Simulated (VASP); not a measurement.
# Si3HS in VASP: single point with PBE

Aim: the single point of Si3HS with PBE.

All numbers are computed with VASP 6.6.1; they aren't measurements. Logs are shortened: lines on timing, memory, paths and dates and some standing lists are left out, and cuts for length are marked.

**1. The cell of the first run**

The cell holds a slab with vacuum, 10 atoms: a = 3.868 Å, b = 3.868 Å, c = 25.805 Å, α = 90.00°, β = 90.00°, γ = 120.00°.

**2. Single point, PBE**

INCAR reads:

```
SYSTEM = Si3HS
PREC = Accurate ; ENCUT = 400
EDIFF = 1E-6 ; ISMEAR = 0
SIGMA = 0.03 ; LREAL = .False.
LASPH = .True. ; NELM = 120
ALGO = Normal ; ISIF = 2
LWAVE = .False. ; LCHARG = .False.
LDIPOL = .True. ; IDIPOL = 3
DIPOL = 0.5 0.5 0.500 ; GGA = PE
NBANDS = 30 ; GGA_COMPAT = .False.
NELMDL = -8
```

KPOINTS reads:

```
Automatic mesh
0
Gamma
  9 9 1
  0 0 0
```

POSCAR reads:

```
Si3HS
1.0
    3.8676348181      0.0000000000      0.0000000000
   -1.9338173588      3.3494700461      0.0000000000
    0.0000000000      0.0000000000     25.8053317262
Si S H
6 2 2
Direct
    0.0102401993      0.0051975820      0.3627037968
    0.6762541817      0.3381813219      0.3929486781
    0.6667156190      0.3333634389      0.4846896922
    0.3332800780      0.6666343226      0.5153102292
    0.3237460851      0.6618184811      0.6070513357
   -0.0102397027     -0.0051976506      0.6372962186
   -0.0596875353     -0.0302447853      0.7211431021
    0.0596892059      0.0302460074      0.2788568949
    0.3409487707      0.1698076899      0.7299553380
   -0.3409469018     -0.1698064079      0.2700447143
```

Potentials or basis: VASP PAW PBE potentials, release 64 (Si, S, H).

Run with:

```console
$ cat potpaw_PBE.64/Si/POTCAR potpaw_PBE.64/S/POTCAR potpaw_PBE.64/H/POTCAR > POTCAR
$ mpirun -np 1 vasp_std > vasp.out
```

OUTCAR:

```text
SYSTEM = Si3HS
   PREC = Accurate
   ENCUT = 400
   EDIFF = 1E-6
   ISMEAR = 0
   LREAL = .False.
   LASPH = .True.
   NELM = 120
   ISIF = 2
   GGA = PE
   NELMDL = -8

 ion  position               nearest neighbor table
   1  0.010  0.005  0.363-   8 2.17   2 2.36   2 2.37   2 2.37
   2  0.676  0.338  0.393-   1 2.36   1 2.37   1 2.37   3 2.37
   3  0.667  0.333  0.485-   2 2.37   4 2.37   4 2.37   4 2.37
   4  0.333  0.667  0.515-   5 2.37   3 2.37   3 2.37   3 2.37
   5  0.324  0.662  0.607-   6 2.36   6 2.37   6 2.37   4 2.37
   6  0.990  0.995  0.637-   7 2.17   5 2.36   5 2.37   5 2.37
   7  0.940  0.970  0.721-   9 1.36   6 2.17
   8  0.060  0.030  0.279-  10 1.36   1 2.17
   9  0.341  0.170  0.730-   7 1.36
  10  0.659  0.830  0.270-   8 1.36

  LATTYP: Found a hexagonal cell.
 ALAT       =     3.8676348181
 C/A-ratio  =     6.6721220952

  Lattice vectors:

 A1 = (   3.8676348181,   0.0000000000,   0.0000000000)
 A2 = (  -1.9338173588,   3.3494700461,   0.0000000000)
 A3 = (   0.0000000000,   0.0000000000,  25.8053317262)

Analysis of symmetry for initial positions (statically):
=====================================================================
 Subroutine PRICEL returns:
 Original cell was already a primitive cell.

 Routine SETGRP: Setting up the symmetry group for a
 hexagonal supercell.

 Subroutine GETGRP returns: Found  2 space group operations
 (whereof  2 operations were pure point group operations)
 out of a pool of 24 trial point group operations.

The static configuration has the point symmetry S_2 .

Analysis of symmetry for dynamics (positions and initial velocities):
=====================================================================
 Subroutine PRICEL returns:
 Original cell was already a primitive cell.

 Routine SETGRP: Setting up the symmetry group for a
 hexagonal supercell.

 Subroutine GETGRP returns: Found  2 space group operations
 (whereof  2 operations were pure point group operations)
 out of a pool of 24 trial point group operations.

The dynamic configuration has the point symmetry S_2 .

 Subroutine INISYM returns: Found  2 space group operations
 (whereof  2 operations are pure point group operations),
 and found     1 'primitive' translations

----------------------------------------------------------------------------------------

                                     Primitive cell

  volume of cell :     334.2959

  direct lattice vectors                    reciprocal lattice vectors
     3.867634818  0.000000000  0.000000000     0.258555951  0.149277342  0.000000000
    -1.933817359  3.349470046  0.000000000     0.000000000  0.298554693  0.000000000
     0.000000000  0.000000000 25.805331726     0.000000000  0.000000000  0.038751682

  length of vectors
     3.867634818  3.867634829 25.805331726     0.298554693  0.298554693  0.038751682

  position of ions in fractional coordinates (direct lattice)
     0.010240199  0.005197582  0.362703797
     0.676254182  0.338181322  0.392948678
     0.666715619  0.333363439  0.484689692
     0.333280078  0.666634323  0.515310229
     0.323746085  0.661818481  0.607051336
     0.989760297  0.994802349  0.637296219
     0.940312465  0.969755215  0.721143102
     0.059689206  0.030246007  0.278856895
     0.340948771  0.169807690  0.729955338
     0.659053098  0.830193592  0.270044714

  ion indices of the primitive-cell ions
   primitive index   ion index
                 1           1
                 2           2
                 3           3
                 4           4
                 5           5
                 6           6
                 7           7
                 8           8
                 9           9
                10          10

----------------------------------------------------------------------------------------

 KPOINTS: Automatic mesh

Automatic generation of k-mesh.
 Grid dimensions read from file:
 generate k-points for:    9    9    1

 Generating k-lattice:

  Cartesian coordinates                     Fractional coordinates (reciprocal lattice)
     0.028728439  0.016586371  0.000000000     0.111111111  0.000000000  0.000000000
     0.000000000  0.033172744  0.000000000     0.000000000  0.111111111  0.000000000
     0.000000000  0.000000000  0.038751682     0.000000000  0.000000000  1.000000000

  Length of vectors
     0.033172744  0.033172744  0.038751682

  Shift w.r.t. Gamma in fractional coordinates (k-lattice)
     0.000000000  0.000000000  0.000000000

 Subroutine IBZKPT returns following result:
 ===========================================

 Found     41 irreducible k-points:

 Following reciprocal coordinates:
            Coordinates               Weight
  0.000000  0.000000  0.000000      1.000000
  0.111111  0.000000  0.000000      2.000000
  0.000000  0.111111  0.000000      2.000000
 -0.111111  0.111111  0.000000      2.000000
  0.222222 -0.000000  0.000000      2.000000
  0.000000  0.222222  0.000000      2.000000
[... 16 lines left out ...]
  0.333333  0.111111  0.000000      2.000000
 -0.111111  0.444444  0.000000      2.000000
 [... further k-points ...]
   k-points           NKPTS =     41   k-points in BZ     NKDIM =     41   number of bands    NBANDS=     30
   number of dos      NEDOS =    301   number of ions     NIONS =     10
   total plane-waves  NPLWV = 131712
   dimension x,y,z NGX =    28 NGY =   28 NGZ =  168
   dimension x,y,z NGXF=    56 NGYF=   56 NGZF=  336
   ions per type =               6   2   2
   NGX,Y,Z   is equivalent  to a cutoff of  12.04, 12.04, 10.82 a.u.
   NGXF,Y,Z  is equivalent  to a cutoff of  24.07, 24.07, 21.65 a.u.
 SYSTEM =  Si3HS
   PREC   = accura    normal or accurate (medium, high low for compatibility)
   ISTART =      0    job   : 0-new  1-cont  2-samecut
   ICHARG =      2    charge: 1-file 2-atom 10-const
   ISPIN  =      1    spin polarized calculation?
   LNONCOLLINEAR =      F non collinear calculations
   LSORBIT =      F    spin-orbit coupling
   LASPH  =      T    aspherical Exc in radial PAW
   ENCUT  =  400.0 eV  29.40 Ry    5.42 a.u.   6.31  6.31 42.08*2*pi/ulx,y,z
   NELM   =    120;   NELMIN=  2; NELMDL= -8     # of ELM steps
   EDIFF  = 0.1E-05   stopping-criterion for ELM
   LREAL  =      F    real-space projection
   EDIFFG = 0.1E-04   stopping-criterion for IOM
   NSW    =      0    number of steps for IOM
   IBRION =     -1    ionic relax: 0-MD 1-quasi-New 2-CG
   NFREE  =      0    steps in history (QN), initial steepest desc. (CG)
   ISIF   =      2    stress and relaxation
   ISYM   =      2    0-nonsym 1-usesym 2-fastsym
   POTIM  = 0.5000    time-step for ionic-motion
   TEBEG  =    0.0;   TEEND  =   0.0 temperature during run
   PSTRESS=    0.0 pullay stress
   NELECT =      38.0000    total number of electrons
   NUPDOWN=      -1.0000    fix difference up-down
   EMIN   =  10.00;   EMAX   =-10.00  energy-range for DOS
   EFERMI =   0.00;   METHOD = LEGACY
   ISMEAR =     0;   SIGMA  =   0.03  broadening in eV -4-tet -1-fermi 0-gaus
   EFERMI_NEDOS =   21; number of points for ismear=-14 and -15
   IALGO  =     38    algorithm
   IMIX   =      4    mixing-type and parameters
     AMIX     =   0.40;   BMIX     =  1.00
     AMIX_MAG =   1.60;   BMIX_MAG =  1.00
  volume/ion in A,a.u.               =      33.43       225.59
  Fermi-wavevector in a.u.,A,eV,Ry     =   0.793035  1.498619  8.556766  0.628905
  Thomas-Fermi vector in A             =   1.898891
   LORBIT       =      0    0 simple, 1 ext, 2 COOP (PROOUT), +10 PAW based schemes
   GGA     = PE    functional components
   LHFCALC =     F    Hartree Fock is set to
   AEXX    =    0.0000 exact exchange contribution
   IVDW    =     0    specifies the selected vdW correction
   LEPSILON=     F    determine dielectric tensor
   LRPA    =     F    only Hartree local field effects (RPA)
 non-spin polarized calculation
 Gauss-broadening in eV      SIGMA  =   0.03
  energy-cutoff  :      400.00
  volume of cell :      334.30
 maximum number of plane-waves:      6105
 NGX is ok and might be reduce to    28
   NGX = 13   NGY = 13   NGZ = 85

 number of electron      38.0000003 magnetization

 dipolmoment           0.000000      0.000000      0.000005 electrons x Angstroem

 Free energy of the ion-electron system (eV)
  ---------------------------------------------------
  ext. energy  EPLUGINS =         0.00000000
  ---------------------------------------------------
  free energy    TOTEN  =       -48.67235207 eV

  energy without entropy =      -48.67235207  energy(sigma->0) =      -48.67235207

 E-fermi :   0.4436     XC(G=0):  -5.3096

 val. band max:        0.3048950311   @ k =   0.0000   0.0000   0.0000
 cond. band min:       1.0564330719   @ k =   0.0000   0.4444   0.0000
 fundamental gap:      0.7515380408
 Fermi energy:         0.4435800365

 k-point     1 :       0.0000    0.0000    0.0000
  band No.  band energies     occupation
      1     -13.7823      2.00000
      2     -13.7805      2.00000
      3     -11.3604      2.00000
      4     -10.5249      2.00000
      5      -9.7015      2.00000
      6      -6.2611      2.00000
[... 22 lines left out ...]
     29       3.6297      0.00000
     30       3.9624      0.00000

 k-point     2 :       0.1111    0.0000    0.0000
  band No.  band energies     occupation
      1     -13.7211      2.00000
      2     -13.7196      2.00000
      3     -11.2238      2.00000
      4     -10.3953      2.00000
      5      -9.5687      2.00000
      6      -6.2307      2.00000
[... 718 lines left out ...]
 k-point    24 :      -0.1111    0.4444    0.0000
  band No.  band energies     occupation
      1     -13.3484      2.00000
      2     -13.3482      2.00000
      3      -9.7162      2.00000
      4      -9.0301      2.00000
      5      -8.1965      2.00000
      6      -6.8647      2.00000
[... 22 lines left out ...]
     29       5.3262      0.00000
     30       5.5292      0.00000

 [... further k-points ...]

------------------------ aborting loop because EDIFF is reached ----------------------------------------

 vacuum level on the upper side and lower side of the slab       (xc-potential included)        -0.108        -0.108

  FORCE on cell =-STRESS in cart. coord.  units (eV):
  Direction    XX          YY          ZZ          XY          YZ          ZX
  --------------------------------------------------------------------------------------
  -------------------------------------------------------------------------------------
  Total        0.4837353      1.0239261     -0.2770935     -0.4699254      0.0114686      0.0064325
  in kB        2.3183945      4.9073629     -1.3280239     -2.2522082      0.0549654      0.0308289
  external PRESSURE =       1.9659112 kB  Pullay stress =       0.0000000 kB

 VOLUME and BASIS-vectors are now :
 -----------------------------------------------------------------------------
  energy-cutoff  :      400.00
  volume of cell :      334.30
      direct lattice vectors                 reciprocal lattice vectors
     3.867634818  0.000000000  0.000000000     0.258555951  0.149277342  0.000000000
    -1.933817359  3.349470046  0.000000000     0.000000000  0.298554693  0.000000000
     0.000000000  0.000000000 25.805331726     0.000000000  0.000000000  0.038751682

 POSITION                                       TOTAL-FORCE (eV/Angst)
 -----------------------------------------------------------------------------------
      0.02955      0.01741      9.35969         0.002609      0.001522     -0.021183
      1.96152      1.13273     10.14017        -0.000877     -0.000281      0.001080
      1.93395      1.11659     12.50758         0.001173      0.000623     -0.000059
     -0.00014      2.23287     13.29775        -0.001173     -0.000623      0.000059
     -0.02770      2.21674     15.66516         0.000877      0.000281     -0.001080
      1.90427      3.33206     16.44564        -0.002609     -0.001522      0.021183
      1.76146      3.24817     18.60934         0.034909      0.020552     -0.016376
      0.17237      0.10131      7.19599        -0.034909     -0.020552      0.016376
      0.99029      0.56877     18.83674        -0.032059     -0.018098     -0.007431
      0.94353      2.78071      6.96859         0.032059      0.018098      0.007431
 -----------------------------------------------------------------------------------
    total drift:                               -0.001767     -0.002026      0.000273

  FREE ENERGIE OF THE ION-ELECTRON SYSTEM (eV)
  ---------------------------------------------------
  free  energy   TOTEN  =       -48.6723520697 eV

  energy  without entropy=      -48.6723520697  energy(sigma->0) =      -48.67235207

 vacuum level on the upper side and lower side of the slab         5.037         5.037
```

Wall time 16 min (1 thread of Oxide Virtual Turin-like, shared host); peak memory 0.46 GiB.

What came out:

```
Free energy            : -48.6724 eV
Largest force          : 0.044 eV/Å
Band gap on the k mesh : 0.75 eV (least direct gap 1.28 eV)
```

Forces in eV/Å, atoms in the order of the input:
```
Si   0.003  0.002 -0.021
Si  -0.001  0.000  0.001
Si   0.001  0.001  0.000
Si  -0.001 -0.001  0.000
Si   0.001  0.000 -0.001
Si  -0.003 -0.002  0.021
S    0.035  0.021 -0.016
S   -0.035 -0.021  0.016
H   -0.032 -0.018 -0.007
H    0.032  0.018  0.007
```
